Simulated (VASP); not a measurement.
# TaMoW (Fmm2) in VASP: a series of runs

Runs on TaMoW. Level: LDA. Tasks: single point.

Everything below comes from runs of VASP 6.6.1. Logs are shortened: lines on timing, memory, paths and dates and some standing lists are left out, and cuts for length are marked.

## (1) The cell of the first run

Symmetry: Fmm2, No. 42, orthorhombic system. The conventional cell has a = 3.035 Å, b = 4.331 Å, c = 12.782 Å, α = 90.00°, β = 90.00°, γ = 90.00°. Ta (site symmetry mm2) has 4 Mo at 2.64 to 3.06 Å and 6 Ta at 2.64 to 3.03 Å and 4 W at 2.65 to 3.07 Å within 3.5 Å. Mo (site symmetry mm2) has 4 W at 2.56 to 2.99 Å and 4 Ta at 2.64 to 3.06 Å and 6 Mo at 2.64 to 3.03 Å within 3.4 Å. Within 3.4 Å of W (site symmetry mm2) lie 4 Mo at 2.56 to 2.99 Å and 6 W at 2.64 to 3.03 Å and 4 Ta at 2.65 to 3.07 Å.

## (2) Single point, LDA

INCAR

```
PREC     = Accurate       # precision mode
ENCUT    = 500            # plane-wave cutoff, eV
EDIFF    = 1E-6           # SCF threshold, eV
ISMEAR   = 0              # smearing method
SIGMA    = 0.05           # smearing width, eV
LREAL    = False          # projectors in reciprocal space
LASPH    = True           # aspherical terms in the spheres
NELM     = 120            # most SCF steps
ALGO     = Normal         # electronic algorithm
ISIF     = 2              # what is computed and relaxed
LWAVE    = False          # write WAVECAR
LCHARG   = False          # write CHGCAR
NBANDS   = 26             # bands
GGA_COMPAT= False
```

KPOINTS

```
Automatic mesh
0
Gamma
  14 14 14
```

POSCAR

```
TaMoW
1.0
    1.5174745054      2.1655066174      0.0000000000
    1.5174745054     -2.1655066174      0.0000000000
   -1.5174745054      0.0000000000     -6.3910784017
Ta Mo W
1 1 1
Direct
    0.6663079400      0.6663079400      0.3326158800
    0.9975992700      0.9975992700      0.9951985400
    0.3360937800      0.3360937800      0.6721875600
```

Potentials or basis: VASP PAW LDA potentials, release 64 (Ta_pv, Mo_sv, W_sv).

Run with:

```bash
> cat potpaw_LDA.64/Ta_pv/POTCAR potpaw_LDA.64/Mo_sv/POTCAR potpaw_LDA.64/W_sv/POTCAR > POTCAR
> mpirun -np 1 vasp_std > vasp.out
```

OUTCAR:

```text
PREC = Accurate
   ENCUT = 500
   EDIFF = 1E-6
   ISMEAR = 0
   LREAL = False
   LASPH = True
   NELM = 120
   ISIF = 2

 ion  position               nearest neighbor table
   1  0.666  0.666  0.333-   2 2.64   2 2.64   3 2.65   3 2.65   2 3.06   2 3.06   3 3.07   3 3.07

   2  0.998  0.998  0.995-   3 2.56   3 2.56   1 2.64   1 2.64   3 2.99   3 2.99   1 3.06   1 3.06

   3  0.336  0.336  0.672-   2 2.56   2 2.56   1 2.65   1 2.65   2 2.99   2 2.99   1 3.07   1 3.07

  LATTYP: Found a face centered orthorhombic cell.
 ALAT       =     3.0349490108
 B/A-ratio  =     1.4270464576
 C/A-ratio  =     4.2116545477

  Lattice vectors:

 A1 = (   0.0000000000,  -2.1655066174,  -6.3910784017)
 A2 = (   1.5174745054,   0.0000000000,  -6.3910784017)
 A3 = (   1.5174745054,  -2.1655066174,   0.0000000000)

Analysis of symmetry for initial positions (statically):
=====================================================================
 Subroutine PRICEL returns:
 Original cell was already a primitive cell.

 Routine SETGRP: Setting up the symmetry group for a
 face centered orthorhombic supercell.

 Subroutine GETGRP returns: Found  4 space group operations
 (whereof  4 operations were pure point group operations)
 out of a pool of  8 trial point group operations.

The static configuration has the point symmetry C_2v.

Analysis of symmetry for dynamics (positions and initial velocities):
=====================================================================
 Subroutine PRICEL returns:
 Original cell was already a primitive cell.

 Routine SETGRP: Setting up the symmetry group for a
 face centered orthorhombic supercell.

 Subroutine GETGRP returns: Found  4 space group operations
 (whereof  4 operations were pure point group operations)
 out of a pool of  8 trial point group operations.

The dynamic configuration has the point symmetry C_2v.

 Subroutine INISYM returns: Found  4 space group operations
 (whereof  4 operations are pure point group operations),
 and found     1 'primitive' translations

----------------------------------------------------------------------------------------

                                     Primitive cell

  volume of cell :      42.0035

  direct lattice vectors                    reciprocal lattice vectors
[... 78 lines left out ...]
   NGXF,Y,Z  is equivalent  to a cutoff of  25.15, 25.15, 24.30 a.u.
 SYSTEM =  unknown system
   PREC   = accura    normal or accurate (medium, high low for compatibility)
   ISTART =      0    job   : 0-new  1-cont  2-samecut
   ICHARG =      2    charge: 1-file 2-atom 10-const
   ISPIN  =      1    spin polarized calculation?
   LNONCOLLINEAR =      F non collinear calculations
   LSORBIT =      F    spin-orbit coupling
   LASPH  =      T    aspherical Exc in radial PAW
   ENCUT  =  500.0 eV  36.75 Ry    6.06 a.u.   4.82  4.82 11.98*2*pi/ulx,y,z
   NELM   =    120;   NELMIN=  2; NELMDL= -5     # of ELM steps
   EDIFF  = 0.1E-05   stopping-criterion for ELM
   LREAL  =      F    real-space projection
[... 7 lines left out ...]
   TEBEG  =    0.0;   TEEND  =   0.0 temperature during run
   PSTRESS=    0.0 pullay stress
   NELECT =      39.0000    total number of electrons
   NUPDOWN=      -1.0000    fix difference up-down
   EMIN   =  10.00;   EMAX   =-10.00  energy-range for DOS
   EFERMI =   0.00;   METHOD = LEGACY
   ISMEAR =     0;   SIGMA  =   0.05  broadening in eV -4-tet -1-fermi 0-gaus
   EFERMI_NEDOS =   21; number of points for ismear=-14 and -15
   IALGO  =     38    algorithm
   IMIX   =      4    mixing-type and parameters
     AMIX     =   0.40;   BMIX     =  1.00
     AMIX_MAG =   1.60;   BMIX_MAG =  1.00
  volume/ion in A,a.u.               =      14.00        94.48
  Fermi-wavevector in a.u.,A,eV,Ry     =   1.597109  3.018099 34.705178  2.550759
  Thomas-Fermi vector in A             =   2.694767
   LORBIT       =      0    0 simple, 1 ext, 2 COOP (PROOUT), +10 PAW based schemes
   GGA     = CA    functional components
   LHFCALC =     F    Hartree Fock is set to
   AEXX    =    0.0000 exact exchange contribution
   IVDW    =     0    specifies the selected vdW correction
   LEPSILON=     F    determine dielectric tensor
   LRPA    =     F    only Hartree local field effects (RPA)
 non-spin polarized calculation
 Gauss-broadening in eV      SIGMA  =   0.05
  energy-cutoff  :      500.00
  volume of cell :       42.00
 maximum number of plane-waves:      1090
   NGX =  9   NGY =  9   NGZ = 23

 number of electron      38.9999993 magnetization

 Free energy of the ion-electron system (eV)
  ---------------------------------------------------
  ext. energy  EPLUGINS =         0.00000000
  ---------------------------------------------------
  free energy    TOTEN  =       -38.60767898 eV

  energy without entropy =      -38.60626245  energy(sigma->0) =      -38.60697071

 E-fermi :  11.7023     XC(G=0): -14.2970

 val. band max:       11.7005277625   @ k =  -0.0714  -0.3571   0.1429
 cond. band min:      11.7043795566   @ k =  -0.3571   0.2143  -0.0000
 fundamental gap:      0.0038517941
 Fermi energy:        11.7023342835

 k-point     1 :       0.0000    0.0000    0.0000
  band No.  band energies     occupation
      1     -61.4876      2.00000
      2     -48.7738      2.00000
      3     -26.3207      2.00000
      4     -25.5524      2.00000
      5     -25.2247      2.00000
      6     -23.3536      2.00000
[... 685 lines left out ...]
     25      15.7254      0.00000
     26      16.1229      0.00000

 [... further k-points ...]

------------------------ aborting loop because EDIFF is reached ----------------------------------------

  FORCE on cell =-STRESS in cart. coord.  units (eV):
  Direction    XX          YY          ZZ          XY          YZ          ZX
  --------------------------------------------------------------------------------------
  -------------------------------------------------------------------------------------
  Total       11.8539280     11.6539341     12.3047621      0.0000000      0.0000000      0.0000000
  in kB      452.1554912    444.5269341    469.3520757      0.0000000      0.0000000      0.0000000
  external PRESSURE =     455.3448337 kB  Pullay stress =       0.0000000 kB

 VOLUME and BASIS-vectors are now :
 -----------------------------------------------------------------------------
  energy-cutoff  :      500.00
  volume of cell :       42.00
      direct lattice vectors                 reciprocal lattice vectors
     1.517474505  2.165506617  0.000000000     0.329494827  0.230892853 -0.078234058
     1.517474505 -2.165506617  0.000000000     0.329494827 -0.230892853 -0.078234058
    -1.517474505  0.000000000 -6.391078402     0.000000000  0.000000000 -0.156468117

 POSITION                                       TOTAL-FORCE (eV/Angst)
 -----------------------------------------------------------------------------------
      1.51747      0.00000     -2.12577         0.000000      0.000000      0.150386
      1.51747      0.00000     -6.36039         0.000000      0.000000     -0.472351
      0.00000      0.00000     -4.29600        -0.000000      0.000000      0.321965
 -----------------------------------------------------------------------------------
    total drift:                                0.000005     -0.000000     -0.000249

  FREE ENERGIE OF THE ION-ELECTRON SYSTEM (eV)
  ---------------------------------------------------
  free  energy   TOTEN  =       -38.6076789779 eV

  energy  without entropy=      -38.6062624509  energy(sigma->0) =      -38.60697071
```

OSZICAR:

```text
N       E                     dE             d eps       ncg     rms          rms(c)
DAV:   1     0.417172588055E+03    0.41717E+03   -0.21524E+04 22264   0.162E+03
DAV:   2    -0.242093509969E+02   -0.44138E+03   -0.43342E+03 24494   0.509E+02
DAV:   3    -0.400632737271E+02   -0.15854E+02   -0.15482E+02 26528   0.953E+01
DAV:   4    -0.402787358862E+02   -0.21546E+00   -0.21417E+00 26798   0.105E+01
DAV:   5    -0.402808527208E+02   -0.21168E-02   -0.21151E-02 26980   0.106E+00    0.399E+01
DAV:   6    -0.391100541514E+02    0.11708E+01   -0.50859E+00 27854   0.185E+01    0.168E+01
DAV:   7    -0.392866474389E+02   -0.17659E+00   -0.95134E+00 27488   0.165E+01    0.713E+00
DAV:   8    -0.386130156118E+02    0.67363E+00   -0.38716E+00 28202   0.154E+01    0.180E+00
DAV:   9    -0.386169228125E+02   -0.39072E-02   -0.22872E-01 26866   0.304E+00    0.113E+00
DAV:  10    -0.386079420417E+02    0.89808E-02   -0.37193E-02 26580   0.131E+00    0.399E-01
DAV:  11    -0.386077336564E+02    0.20839E-03   -0.29276E-03 27794   0.395E-01    0.103E-01
DAV:  12    -0.386076808870E+02    0.52769E-04   -0.44312E-04 26860   0.173E-01    0.484E-02
DAV:  13    -0.386076792497E+02    0.16373E-05   -0.31864E-05 25748   0.421E-02    0.181E-02
DAV:  14    -0.386076789779E+02    0.27182E-06   -0.38661E-06 20242   0.172E-02
   1 F= -.38607679E+02 E0= -.38606971E+02  d E =-.141653E-02
```

Run time: 5.7 min. Hardware: 1 thread of Oxide Virtual Turin-like, shared host; peak memory 0.49 GiB.

What came out:

```
Free energy            : -38.6077 eV
Pressure               : 45.5 GPa
Largest force          : 0.472 eV/Å
Band gap on the k mesh : zero (an odd number of electrons rules out a gap without spin polarisation)
```

Forces on the atoms (eV/Å):
```
Ta   0.000  0.000  0.150
Mo   0.000  0.000 -0.472
W    0.000  0.000  0.322
```

Stress tensor (GPa, compression positive):
```
45.22  0.00  0.00
 0.00 44.45  0.00
 0.00  0.00 46.94
```

Caveat: the cell stands under pressure; spin-orbit coupling is left out, which moves the levels of the heavy elements.

## (3) Single point, LDA

This run uses another cell than the first one, of 16.47 Å³/atom.

INCAR

```
PREC = Accurate ; ENCUT = 500
EDIFF = 1E-6 ; ISMEAR = 0
SIGMA = 0.05 ; LREAL = False
LASPH = True ; NELM = 120
ALGO = Normal ; ISIF = 2
LWAVE = False ; LCHARG = False
NBANDS = 26 ; GGA_COMPAT = False
```

KPOINTS is that of step 2.

POSCAR

```
TaMoW
1.0
    1.6019480500      2.2860542900      0.0000000000
    1.6019480500     -2.2860542900      0.0000000000
   -1.6019480500      0.0000000000     -6.7468517900
Ta Mo W
1 1 1
Direct
    0.6663079400      0.6663079400      0.3326158800
    0.9975992700      0.9975992700      0.9951985400
    0.3360937800      0.3360937800      0.6721875600
```

Potentials or basis: VASP PAW LDA potentials, release 64 (Ta_pv, Mo_sv, W_sv).

Run with:

```bash
> cat potpaw_LDA.64/Ta_pv/POTCAR potpaw_LDA.64/Mo_sv/POTCAR potpaw_LDA.64/W_sv/POTCAR > POTCAR
> mpirun -np 1 vasp_std > vasp.out
```

Run time: 6.8 min. Hardware: 1 thread of Oxide Virtual Turin-like, shared host; peak memory 0.56 GiB.

The run converged. Its results:

```yaml
Free_energy: -39.2666 eV
Pressure: -9.8 GPa
Largest_force: 0.014 eV/Å
Band_gap_on_the_k_mesh: zero (an odd number of electrons rules out a gap without spin polarisation)
```

Forces on the atoms (eV/Å):
```
Ta   0.000  0.000 -0.013
Mo   0.000  0.000  0.014
W    0.000  0.000 -0.001
```

Stress tensor (GPa, compression positive):
```
-10.07   0.00   0.00
  0.00  -9.83   0.00
  0.00   0.00  -9.54
```

Levels at points of the mesh, in eV from the Fermi level:
```tsv
k point	band 16	band 17	band 18	band 19	band 20	band 21	band 22	band 23	band 24	band 25
(0.00, 0.00, 0.00)	-1.86	-0.74	-0.68	-0.58	-0.14	-0.13	1.80	1.96	2.38	2.72
(0.50, 0.00, 0.00)	-2.59	-2.04	-0.72	-0.41	1.63	1.72	2.27	2.65	3.27	3.91
(0.50, 0.50, 0.00)	-3.65	-2.76	1.48	1.76	1.82	2.39	2.50	3.16	3.68	4.22
(0.00, 0.00, 0.50)	-1.32	-0.92	-0.52	-0.40	-0.04	1.26	1.34	1.78	1.93	1.95
(0.50, 0.50, 0.50)	-1.91	-1.42	-1.17	-0.93	0.82	1.35	4.22	5.44	5.61	5.74
```

Caveat: the cell stands under tension; spin-orbit coupling is left out, which moves the levels of the heavy elements.

## (4) Single point, LDA

This run uses another cell than the first one, of 16.47 Å³/atom.

INCAR

```
SYSTEM = TaMoW
PREC = Accurate
ENCUT = 500
EDIFF = 1E-6
ISMEAR = 0
SIGMA = 0.05
LREAL = .FALSE.
LASPH = .TRUE.
NELM = 120
ALGO = Normal
ISIF = 2
LWAVE = .FALSE.
LCHARG = .FALSE.
NBANDS = 26
GGA_COMPAT = .FALSE.
```

KPOINTS

```
regular mesh
0
G
  14 14 14
  0 0 0
```

POSCAR is that of step 3.

Potentials or basis: VASP PAW LDA potentials, release 64 (Ta_pv, Mo_sv, W_sv).

Run with:

```bash
> cat potpaw_LDA.64/Ta_pv/POTCAR potpaw_LDA.64/Mo_sv/POTCAR potpaw_LDA.64/W_sv/POTCAR > POTCAR
> mpirun -np 1 vasp_std > vasp.out
```

OUTCAR:

```text
SYSTEM = TaMoW
   PREC = Accurate
   ENCUT = 500
   EDIFF = 1E-6
   ISMEAR = 0
   LREAL = .FALSE.
   LASPH = .TRUE.
   NELM = 120
   ISIF = 2

 ion  position               nearest neighbor table
   1  0.666  0.666  0.333-   2 2.78   2 2.78   3 2.80   3 2.80   2 3.23   2 3.23   3 3.24   3 3.24

   2  0.998  0.998  0.995-   3 2.70   3 2.70   1 2.78   1 2.78   3 3.16   3 3.16   1 3.23   1 3.23

   3  0.336  0.336  0.672-   2 2.70   2 2.70   1 2.80   1 2.80   2 3.16   2 3.16   1 3.24   1 3.24

  LATTYP: Found a face centered orthorhombic cell.
 ALAT       =     3.2038961000
 B/A-ratio  =     1.4270464576
 C/A-ratio  =     4.2116545477

  Lattice vectors:

 A1 = (   0.0000000000,  -2.2860542900,  -6.7468517900)
 A2 = (   1.6019480500,   0.0000000000,  -6.7468517900)
 A3 = (   1.6019480500,  -2.2860542900,   0.0000000000)

Analysis of symmetry for initial positions (statically):
=====================================================================
 Subroutine PRICEL returns:
 Original cell was already a primitive cell.

 Routine SETGRP: Setting up the symmetry group for a
 face centered orthorhombic supercell.

 Subroutine GETGRP returns: Found  4 space group operations
[... 166 lines left out ...]

 E-fermi :   9.3549     XC(G=0): -13.3934

 val. band max:        9.3526878798   @ k =  -0.0714   0.0714   0.4286
 cond. band min:       9.3575215798   @ k =  -0.2143   0.2143   0.2143
 fundamental gap:      0.0048336999
 Fermi energy:         9.3549262978

 k-point     1 :       0.0000    0.0000    0.0000
  band No.  band energies     occupation
      1     -63.9349      2.00000
      2     -51.0556      2.00000
      3     -28.4942      2.00000
      4     -28.0922      2.00000
      5     -27.8971      2.00000
      6     -25.4268      2.00000
[... 685 lines left out ...]
     25      12.7297      0.00000
     26      13.1854      0.00000

 [... further k-points ...]

------------------------ aborting loop because EDIFF is reached ----------------------------------------

  FORCE on cell =-STRESS in cart. coord.  units (eV):
  Direction    XX          YY          ZZ          XY          YZ          ZX
  --------------------------------------------------------------------------------------
  -------------------------------------------------------------------------------------
  Total       -3.1062190     -3.0332485     -2.9421712      0.0000000      0.0000000      0.0000000
  in kB     -100.7109085    -98.3450350    -95.3920965      0.0000000      0.0000000      0.0000000
  external PRESSURE =     -98.1493467 kB  Pullay stress =       0.0000000 kB

 VOLUME and BASIS-vectors are now :
 -----------------------------------------------------------------------------
  energy-cutoff  :      500.00
  volume of cell :       49.42
      direct lattice vectors                 reciprocal lattice vectors
     1.601948050  2.286054290  0.000000000     0.312119984  0.218717465 -0.074108638
     1.601948050 -2.286054290  0.000000000     0.312119984 -0.218717465 -0.074108638
    -1.601948050  0.000000000 -6.746851790     0.000000000  0.000000000 -0.148217277

 POSITION                                       TOTAL-FORCE (eV/Angst)
 -----------------------------------------------------------------------------------
      1.60195      0.00000     -2.24411         0.000000      0.000000     -0.012791
      1.60195      0.00000     -6.71446         0.000000      0.000000      0.014267
      0.00000      0.00000     -4.53515        -0.000000      0.000000     -0.001476
 -----------------------------------------------------------------------------------
    total drift:                               -0.000003     -0.000000     -0.000211

  FREE ENERGIE OF THE ION-ELECTRON SYSTEM (eV)
  ---------------------------------------------------
  free  energy   TOTEN  =       -39.2666016297 eV

  energy  without entropy=      -39.2646052742  energy(sigma->0) =      -39.26560345
```

Wall time 6.1 min (1 thread of Oxide Virtual Turin-like, shared host); peak memory 0.56 GiB.

Results:

```
Free energy            : -39.2666 eV
Pressure               : -9.8 GPa
Largest force          : 0.014 eV/Å
Band gap on the k mesh : zero (an odd number of electrons rules out a gap without spin polarisation)
```

Forces in eV/Å, atoms in the order of the input:
```
Ta   0.000  0.000 -0.013
Mo   0.000  0.000  0.014
W    0.000  0.000 -0.001
```

Levels at points of the mesh, in eV from the Fermi level:
| k point | band 17 | band 18 | band 19 | band 20 | band 21 | band 22 | band 23 | band 24 |
| --- | --- | --- | --- | --- | --- | --- | --- | --- |
| (0.00, 0.00, 0.00) | -0.74 | -0.68 | -0.58 | -0.14 | -0.13 | 1.80 | 1.96 | 2.38 |
| (0.50, 0.00, 0.00) | -2.04 | -0.72 | -0.41 | 1.63 | 1.72 | 2.27 | 2.65 | 3.27 |
| (0.50, 0.50, 0.00) | -2.76 | 1.48 | 1.76 | 1.82 | 2.39 | 2.50 | 3.16 | 3.68 |
| (0.00, 0.00, 0.50) | -0.92 | -0.52 | -0.40 | -0.04 | 1.26 | 1.34 | 1.78 | 1.93 |
| (0.50, 0.50, 0.50) | -1.42 | -1.17 | -0.93 | 0.82 | 1.35 | 4.22 | 5.44 | 5.61 |

Caveat: the cell stands under tension; spin-orbit coupling is left out, which moves the levels of the heavy elements.
